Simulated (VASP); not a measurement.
# TaP3 (Pm-3m) in VASP: further runs

TaP3 is run at these levels: PBE; tasks: single point.

Everything below comes from runs of VASP 6.6.1. Logs are shortened: lines on timing, memory, paths and dates and some standing lists are left out, and cuts for length are marked.

## Step 1: The cell of the first run

Symmetry: Pm-3m, No. 221, cubic system. Conventional cell: a = 3.912 Å, b = 3.912 Å, c = 3.912 Å, α = 90.00°, β = 90.00°, γ = 90.00°. Ta (site symmetry m-3m) has 12 P at 2.77 Å within 3.6 Å. P (site symmetry 4/mmm) has 4 Ta at 2.77 Å and 8 P at 2.77 Å within 3.6 Å.

## Step 2: Single point, PBE

Input file INCAR:

```
PREC     = Accurate       # precision mode
ENCUT    = 500            # plane-wave cutoff, eV
EDIFF    = 1E-6           # SCF threshold, eV
ISMEAR   = 0              # smearing method
SIGMA    = 0.1            # smearing width, eV
LREAL    = F              # projectors in reciprocal space
LASPH    = T              # aspherical terms in the spheres
NELM     = 120            # most SCF steps
ALGO     = Normal         # electronic algorithm
ISIF     = 2              # what is computed and relaxed
LWAVE    = F              # write WAVECAR
LCHARG   = T              # write CHGCAR
GGA      = PE             # functional
LELF     = T              # ELF
LVHAR    = T            
NBANDS   = 21             # bands
GGA_COMPAT= F
```

Input file KPOINTS:

```
Automatic mesh
0
Gamma
  12 12 12
```

Input file POSCAR:

```
TaP3
1.0
    3.9121634293      0.0000000000      0.0000000000
    0.0000000000      3.9121634293      0.0000000000
    0.0000000000      0.0000000000      3.9121634293
Ta P
1 3
Direct
    0.0000000000      0.0000000000      0.0000000000
    0.0000000000      0.5000000000      0.5000000000
    0.5000000000      0.0000000000      0.5000000000
    0.5000000000      0.5000000000      0.0000000000
```

Potentials or basis: VASP PAW PBE potentials, release 64 (Ta_pv, P).

The run is started by

```bash
> cat potpaw_PBE.64/Ta_pv/POTCAR potpaw_PBE.64/P/POTCAR > POTCAR
> mpirun -np 1 vasp_std > vasp.out
```

OUTCAR:

```text
PREC = Accurate
   ENCUT = 500
   EDIFF = 1E-6
   ISMEAR = 0
   LREAL = F
   LASPH = T
   NELM = 120
   ISIF = 2
   GGA = PE

 ion  position               nearest neighbor table
   1  0.000  0.000  0.000-   2 2.77   3 2.77   4 2.77   2 2.77   3 2.77   2 2.77   4 2.77   2 2.77
                             3 2.77   4 2.77   3 2.77   4 2.77
   2  0.000  0.500  0.500-   1 2.77   3 2.77   4 2.77   1 2.77   4 2.77   1 2.77   3 2.77   1 2.77
                             3 2.77   4 2.77   4 2.77   3 2.77
   3  0.500  0.000  0.500-   1 2.77   2 2.77   4 2.77   1 2.77   4 2.77   2 2.77   4 2.77   4 2.77
                             1 2.77   2 2.77   1 2.77   2 2.77
   4  0.500  0.500  0.000-   1 2.77   2 2.77   3 2.77   2 2.77   3 2.77   1 2.77   3 2.77   3 2.77
                             1 2.77   2 2.77   2 2.77   1 2.77

  LATTYP: Found a simple cubic cell.
 ALAT       =     3.9121634293

  Lattice vectors:

 A1 = (   3.9121634293,   0.0000000000,   0.0000000000)
 A2 = (   0.0000000000,   3.9121634293,   0.0000000000)
 A3 = (   0.0000000000,   0.0000000000,   3.9121634293)

Analysis of symmetry for initial positions (statically):
=====================================================================
 Subroutine PRICEL returns:
 Original cell was already a primitive cell.

 Routine SETGRP: Setting up the symmetry group for a
 simple cubic supercell.

 Subroutine GETGRP returns: Found 48 space group operations
 (whereof 48 operations were pure point group operations)
 out of a pool of 48 trial point group operations.

The static configuration has the point symmetry O_h .

Analysis of symmetry for dynamics (positions and initial velocities):
=====================================================================
 Subroutine PRICEL returns:
 Original cell was already a primitive cell.

 Routine SETGRP: Setting up the symmetry group for a
 simple cubic supercell.

 Subroutine GETGRP returns: Found 48 space group operations
 (whereof 48 operations were pure point group operations)
 out of a pool of 48 trial point group operations.

The dynamic configuration has the point symmetry O_h .

 Subroutine INISYM returns: Found 48 space group operations
 (whereof 48 operations are pure point group operations),
 and found     1 'primitive' translations

----------------------------------------------------------------------------------------

                                     Primitive cell

  volume of cell :      59.8758

  direct lattice vectors                    reciprocal lattice vectors
     3.912163429  0.000000000  0.000000000     0.255613043  0.000000000  0.000000000
     0.000000000  3.912163429  0.000000000     0.000000000  0.255613043  0.000000000
     0.000000000  0.000000000  3.912163429     0.000000000  0.000000000  0.255613043

  length of vectors
     3.912163429  3.912163429  3.912163429     0.255613043  0.255613043  0.255613043

  position of ions in fractional coordinates (direct lattice)
     0.000000000  0.000000000  0.000000000
     0.000000000  0.500000000  0.500000000
     0.500000000  0.000000000  0.500000000
     0.500000000  0.500000000  0.000000000

  ion indices of the primitive-cell ions
   primitive index   ion index
                 1           1
                 2           2
                 3           3
                 4           4

----------------------------------------------------------------------------------------

 KPOINTS: Automatic mesh

Automatic generation of k-mesh.
 Grid dimensions read from file:
 generate k-points for:   12   12   12

 Generating k-lattice:

  Cartesian coordinates                     Fractional coordinates (reciprocal lattice)
     0.021301087  0.000000000  0.000000000     0.083333333  0.000000000  0.000000000
     0.000000000  0.021301087  0.000000000     0.000000000  0.083333333  0.000000000
     0.000000000  0.000000000  0.021301087     0.000000000  0.000000000  0.083333333

  Length of vectors
     0.021301087  0.021301087  0.021301087

  Shift w.r.t. Gamma in fractional coordinates (k-lattice)
     0.000000000  0.000000000  0.000000000

 Subroutine IBZKPT returns following result:
 ===========================================

 Found     84 irreducible k-points:

 Following reciprocal coordinates:
            Coordinates               Weight
  0.000000  0.000000  0.000000      1.000000
  0.083333  0.000000  0.000000      6.000000
  0.166667  0.000000  0.000000      6.000000
  0.250000  0.000000  0.000000      6.000000
  0.333333  0.000000  0.000000      6.000000
  0.416667  0.000000  0.000000      6.000000
[... 16 lines left out ...]
  0.333333  0.333333  0.000000     12.000000
  0.416667  0.333333  0.000000     24.000000
 [... further k-points ...]
   k-points           NKPTS =     84   k-points in BZ     NKDIM =     84   number of bands    NBANDS=     21
   number of dos      NEDOS =    301   number of ions     NIONS =      4
   total plane-waves  NPLWV =  27000
   dimension x,y,z NGX =    30 NGY =   30 NGZ =   30
   dimension x,y,z NGXF=    60 NGYF=   60 NGZF=   60
   ions per type =               1   3
   NGX,Y,Z   is equivalent  to a cutoff of  12.75, 12.75, 12.75 a.u.
   NGXF,Y,Z  is equivalent  to a cutoff of  25.50, 25.50, 25.50 a.u.
 SYSTEM =  unknown system
   PREC   = accura    normal or accurate (medium, high low for compatibility)
   ISTART =      0    job   : 0-new  1-cont  2-samecut
   ICHARG =      2    charge: 1-file 2-atom 10-const
   ISPIN  =      1    spin polarized calculation?
   LNONCOLLINEAR =      F non collinear calculations
   LSORBIT =      F    spin-orbit coupling
   LASPH  =      T    aspherical Exc in radial PAW
   ENCUT  =  500.0 eV  36.75 Ry    6.06 a.u.   7.13  7.13  7.13*2*pi/ulx,y,z
   NELM   =    120;   NELMIN=  2; NELMDL= -5     # of ELM steps
   EDIFF  = 0.1E-05   stopping-criterion for ELM
   LREAL  =      F    real-space projection
   EDIFFG = 0.1E-04   stopping-criterion for IOM
   NSW    =      0    number of steps for IOM
   IBRION =     -1    ionic relax: 0-MD 1-quasi-New 2-CG
   NFREE  =      0    steps in history (QN), initial steepest desc. (CG)
   ISIF   =      2    stress and relaxation
   ISYM   =      2    0-nonsym 1-usesym 2-fastsym
   POTIM  = 0.5000    time-step for ionic-motion
   TEBEG  =    0.0;   TEEND  =   0.0 temperature during run
   PSTRESS=    0.0 pullay stress
[... 20 lines left out ...]
 non-spin polarized calculation
 Gauss-broadening in eV      SIGMA  =   0.10
  energy-cutoff  :      500.00
  volume of cell :       59.88
 maximum number of plane-waves:      1568
 NGX is ok and might be reduce to    30

 number of electron      26.0000009 magnetization

 Free energy of the ion-electron system (eV)
  ---------------------------------------------------
  ext. energy  EPLUGINS =         0.00000000
  ---------------------------------------------------
  free energy    TOTEN  =       -26.18315029 eV

  energy without entropy =      -26.16804740  energy(sigma->0) =      -26.17559885

 E-fermi :   9.5167     XC(G=0): -11.9250

 val. band max:        9.5082172692   @ k =   0.4167   0.4167   0.0000
 cond. band min:       9.5199020175   @ k =   0.2500   0.1667   0.0833
 fundamental gap:      0.0116847484
 Fermi energy:         9.5167110192

 k-point     1 :       0.0000    0.0000    0.0000
  band No.  band energies     occupation
      1     -25.9079      2.00000
      2     -25.9079      2.00000
      3     -25.9079      2.00000
      4      -6.1927      2.00000
      5       0.6581      2.00000
      6       0.6581      2.00000
[... 13 lines left out ...]
     20      12.9446      0.00000
     21      12.9446      0.00000

 k-point     2 :       0.0833    0.0000    0.0000
  band No.  band energies     occupation
      1     -25.9107      2.00000
      2     -25.9077      2.00000
      3     -25.9077      2.00000
      4      -6.1244      2.00000
      5       0.3593      2.00000
      6       0.7105      2.00000
[... 13 lines left out ...]
     20      12.6959      0.00000
     21      12.6959      0.00000

 k-point     3 :       0.1667    0.0000    0.0000
  band No.  band energies     occupation
      1     -25.9184      2.00000
      2     -25.9070      2.00000
      3     -25.9070      2.00000
      4      -5.9213      2.00000
      5      -0.3455      2.00000
      6       0.8648      2.00000
[... 13 lines left out ...]
     20      12.1694      0.00000
     21      12.1694      0.00000

 k-point     4 :       0.2500    0.0000    0.0000
  band No.  band energies     occupation
      1     -25.9289      2.00000
      2     -25.9060      2.00000
      3     -25.9060      2.00000
      4      -5.5897      2.00000
      5      -1.2022      2.00000
      6       1.1092      2.00000
[... 13 lines left out ...]
     20      12.2645      0.00000
     21      13.1668      0.00000

 k-point     5 :       0.3333    0.0000    0.0000
  band No.  band energies     occupation
      1     -25.9393      2.00000
      2     -25.9050      2.00000
      3     -25.9050      2.00000
      4      -5.1425      2.00000
      5      -2.0742      2.00000
      6       1.4147      2.00000
[... 13 lines left out ...]
     20      13.3542      0.00000
     21      14.1056      0.00000

 k-point     6 :       0.4167    0.0000    0.0000
  band No.  band energies     occupation
      1     -25.9470      2.00000
      2     -25.9043      2.00000
      3     -25.9043      2.00000
      4      -4.6164      2.00000
      5      -2.8703      2.00000
      6       1.7095      2.00000
[... 13 lines left out ...]
     20      14.5006      0.00000
     21      14.7236      0.00000

 k-point     7 :       0.5000    0.0000    0.0000
  band No.  band energies     occupation
      1     -25.9498      2.00000
      2     -25.9041      2.00000
      3     -25.9041      2.00000
      4      -4.2522      2.00000
      5      -3.3267      2.00000
      6       1.8450      2.00000
[... 13 lines left out ...]
     20      15.0009      0.00000
     21      15.4199      0.00000
[... 291 lines left out ...]
      1     -25.9366      2.00000
      2     -25.9252      2.00000
      3     -25.9032      2.00000
      4      -4.6081      2.00000
      5      -1.6725      2.00000
      6      -0.4546      2.00000
[... 13 lines left out ...]
     20      13.5881      0.00000
     21      15.3487      0.00000

 k-point    21 :       0.4167    0.2500    0.0000
  band No.  band energies     occupation
      1     -25.9441      2.00000
      2     -25.9243      2.00000
      3     -25.9025      2.00000
      4      -4.1286      2.00000
      5      -2.3877      2.00000
      6      -0.2729      2.00000
[... 13 lines left out ...]
     20      14.1632      0.00000
     21      15.9730      0.00000

 k-point    22 :       0.5000    0.2500    0.0000
  band No.  band energies     occupation
      1     -25.9468      2.00000
      2     -25.9240      2.00000
      3     -25.9023      2.00000
      4      -3.8184      2.00000
      5      -2.7830      2.00000
      6      -0.1881      2.00000
[... 13 lines left out ...]
     20      14.5664      0.00000
     21      16.5639      0.00000

 k-point    23 :       0.3333    0.3333    0.0000
  band No.  band energies     occupation
      1     -25.9357      2.00000
      2     -25.9348      2.00000
      3     -25.9022      2.00000
      4      -4.2171      2.00000
      5      -1.5514      2.00000
      6      -1.1163      2.00000
[... 13 lines left out ...]
     20      13.9944      0.00000
     21      15.6715      0.00000

 k-point    24 :       0.4167    0.3333    0.0000
  band No.  band energies     occupation
      1     -25.9426      2.00000
      2     -25.9343      2.00000
      3     -25.9016      2.00000
      4      -3.7717      2.00000
      5      -2.0731      2.00000
      6      -1.0532      2.00000
[... 13 lines left out ...]
     20      14.3866      0.00000
     21      16.2850      0.00000

 [... further k-points ...]

------------------------ aborting loop because EDIFF is reached ----------------------------------------

  FORCE on cell =-STRESS in cart. coord.  units (eV):
  Direction    XX          YY          ZZ          XY          YZ          ZX
  --------------------------------------------------------------------------------------
  -------------------------------------------------------------------------------------
  Total       -0.0095267     -0.0095267     -0.0095267     -0.0000000     -0.0000000      0.0000000
  in kB       -0.2549199     -0.2549199     -0.2549199     -0.0000000     -0.0000000      0.0000000
  external PRESSURE =      -0.2549199 kB  Pullay stress =       0.0000000 kB

 VOLUME and BASIS-vectors are now :
 -----------------------------------------------------------------------------
  energy-cutoff  :      500.00
  volume of cell :       59.88
      direct lattice vectors                 reciprocal lattice vectors
     3.912163429  0.000000000  0.000000000     0.255613043  0.000000000  0.000000000
     0.000000000  3.912163429  0.000000000     0.000000000  0.255613043  0.000000000
     0.000000000  0.000000000  3.912163429     0.000000000  0.000000000  0.255613043

 POSITION                                       TOTAL-FORCE (eV/Angst)
 -----------------------------------------------------------------------------------
      0.00000      0.00000      0.00000         0.000000      0.000000      0.000000
      0.00000      1.95608      1.95608         0.000000      0.000000      0.000000
      1.95608      0.00000      1.95608         0.000000      0.000000      0.000000
      1.95608      1.95608      0.00000         0.000000      0.000000      0.000000
 -----------------------------------------------------------------------------------
    total drift:                                0.000000      0.000000     -0.000000

  FREE ENERGIE OF THE ION-ELECTRON SYSTEM (eV)
  ---------------------------------------------------
  free  energy   TOTEN  =       -26.1831502917 eV

  energy  without entropy=      -26.1680474039  energy(sigma->0) =      -26.17559885
```

It took 92 s on 1 thread of Intel Xeon (Emerald Rapids), shared host; peak memory 0.23 GiB.

Results:

```
Free energy            : -26.1832 eV
Pressure               : 0.0 GPa
Band gap on the k mesh : zero (bands 13 and 14 overlap by 1.99 eV)
```

Levels at points of the mesh, in eV from the Fermi level:
```
           k point  band 11  band 12  band 13  band 14  band 15  band 16
(0.00, 0.00, 0.00)    -0.96    -0.96    -0.63    -0.12    -0.12    -0.12
(0.50, 0.00, 0.00)    -2.77    -2.24    -1.58    -0.53     0.85     0.85
(0.50, 0.50, 0.00)    -2.69    -1.59    -1.59    -0.02     0.14     1.86
(0.50, 0.50, 0.50)    -1.55     0.91     0.91     2.04     2.04     2.04
```

Caveat: spin-orbit coupling is left out, which moves the levels of the heavy elements.

## Step 3: Single point, PBE

Input file INCAR:

```
SYSTEM = TaP3
  ALGO = Normal
  EDIFF = 1E-6
  ENCUT = 500
  GGA = PE
  GGA_COMPAT = .False.
  ISIF = 2
  ISMEAR = 0
  LASPH = .True.
  LCHARG = .False.
  LREAL = .False.
  LWAVE = .False.
  NBANDS = 21
  NELM = 120
  PREC = Accurate
  SIGMA = 0.1
```

Input file KPOINTS:

```
k-points
0
Gamma
  4 4 4
  0 0 0
```

Input file POSCAR:

```
TaP3
1.0
    3.9139895366      0.0000000000      0.0000000000
    0.0000000000      3.9139895366      0.0000000000
    0.0000000000      0.0000000000      3.9139895366
Ta P
1 3
Direct
    0.0000000000      0.0000000000      0.0000000000
    0.0000000000      0.5000000000      0.5000000000
    0.5000000000      0.0000000000      0.5000000000
    0.5000000000      0.5000000000      0.0000000000
```

Potentials or basis: VASP PAW PBE potentials, release 64 (Ta_pv, P).

The run is started by

```bash
> cat potpaw_PBE.64/Ta_pv/POTCAR potpaw_PBE.64/P/POTCAR > POTCAR
> mpirun -np 1 vasp_std > vasp.out
```

Run time: 13 s. Hardware: 1 thread of Intel Xeon (Emerald Rapids), shared host; peak memory 0.17 GiB.

Results (log left out):

| Property | Result |
| --- | --- |
| Free energy | -26.1800 eV |
| Pressure | -0.1 GPa |
| Band gap on the k mesh | zero (bands 13 and 14 overlap by 1.43 eV) |

Levels at points of the mesh, in eV from the Fermi level:
| k point | band 10 | band 11 | band 12 | band 13 | band 14 | band 15 | band 16 | band 17 |
| --- | --- | --- | --- | --- | --- | --- | --- | --- |
| (0.00, 0.00, 0.00) | -0.90 | -0.90 | -0.90 | -0.56 | -0.06 | -0.06 | -0.06 | 0.23 |
| (0.50, 0.00, 0.00) | -2.70 | -2.70 | -2.18 | -1.51 | -0.48 | 0.92 | 0.92 | 1.11 |
| (0.50, 0.50, 0.00) | -3.15 | -2.61 | -1.52 | -1.52 | 0.03 | 0.18 | 1.90 | 3.80 |
| (0.50, 0.50, 0.50) | -6.47 | -1.49 | 0.95 | 0.95 | 2.09 | 2.09 | 2.09 | 4.02 |

Caveat: the k points lie up to 0.40 Å⁻¹ apart, too coarse for converged energies and pressures of a metal; spin-orbit coupling is left out, which moves the levels of the heavy elements.

## Step 4: Single point, PBE

Input file INCAR:

```
SYSTEM = TaP3
ALGO = Normal ; EDIFF = 1E-6
ENCUT = 500 ; GGA = PE
GGA_COMPAT = .FALSE. ; ISIF = 2
ISMEAR = 0 ; LASPH = .TRUE.
LCHARG = .FALSE. ; LREAL = .FALSE.
LWAVE = .FALSE. ; NBANDS = 36
NELM = 120 ; PREC = Accurate
SIGMA = 0.1
```

Input file KPOINTS:

```
k-points
0
G
  6 6 4
  0 0 0
```

Input file POSCAR:

```
TaP3
1.0
   -4.8170469980      0.0000000000      0.0000000000
    0.0000000000      0.0000000000     -4.8170469980
    0.0000000000     -9.6340939961      0.0000000000
Ta P
2 6
Direct
    1.0000000000      1.0000000000      0.5000000000
    1.0000000000      1.0000000000      0.0000000000
    0.5000000000      0.0000000000      1.0000000000
    0.5000000000      0.0000000000      0.5000000000
    1.0000000000      1.0000000000      0.7500000000
    1.0000000000      1.0000000000      0.2500000000
    0.0000000000      0.5000000000      0.5000000000
    0.0000000000      0.5000000000      1.0000000000
```

The run is started by

```bash
> cat potpaw_PBE.64/Ta_pv/POTCAR potpaw_PBE.64/P/POTCAR > POTCAR
> mpirun -np 1 vasp_std > vasp.out
```

It took 3 min on 1 thread of Intel Xeon 8481C, shared host; peak memory 0.4 GiB.

It converged, with:

- Free energy: -52.2579 eV
- Pressure: 0.1 GPa
- Band gap on the k mesh: zero (bands 26 and 27 overlap by 1.29 eV)

Levels at points of the mesh, in eV from the Fermi level:
```
           k point  band 23  band 24  band 25  band 26  band 27  band 28  band 29  band 30
(0.00, 0.00, 0.00)    -0.16    -0.15    -0.15    -0.10     0.00     0.03     0.03     0.74
(0.50, 0.00, 0.00)    -1.44    -1.33    -0.94    -0.92    -0.60    -0.09     0.77     0.78
(0.50, 0.50, 0.00)    -2.35    -1.40    -0.88    -0.88     1.74     1.77     1.81     1.81
(0.00, 0.00, 0.50)    -0.52    -0.52    -0.33    -0.33    -0.13    -0.13     0.68     0.68
(0.50, 0.00, 0.50)    -1.02    -1.02    -1.00    -1.00    -0.37    -0.37     0.70     0.70
(0.50, 0.50, 0.50)    -2.90    -2.90     0.69     0.69     0.69     0.69     1.75     1.75
```

Caveat: spin-orbit coupling is left out, which moves the levels of the heavy elements.

## Step 5: Summary

```csv
cell,k mesh,gap on the mesh (eV),pressure (GPa)
"a = 3.912 Å, 4 atoms, atomic positions A",12 × 12 × 12,none,0.0
"a = 3.914 Å, 4 atoms, atomic positions A",4 × 4 × 4,none,-0.1
"a = 4.817, b = 4.817, c = 9.634 Å, 8 atoms, atomic positions B",6 × 6 × 4,none,0.1
```

Alike in all rows: task single point; level PBE; potentials or basis VASP PAW PBE potentials, release 64 (Ta_pv, P); no spin polarisation; cutoff (eV) 500; smearing gaussian 0.1 eV.

Caveats: some runs use coarse meshes; spin-orbit coupling is left out, which moves the levels of the heavy elements.

Total energies depend on the potentials used, so only differences within one code and one set of settings carry meaning.

The gap in the log of VASP goes by the Fermi energy; the results here count the filled bands.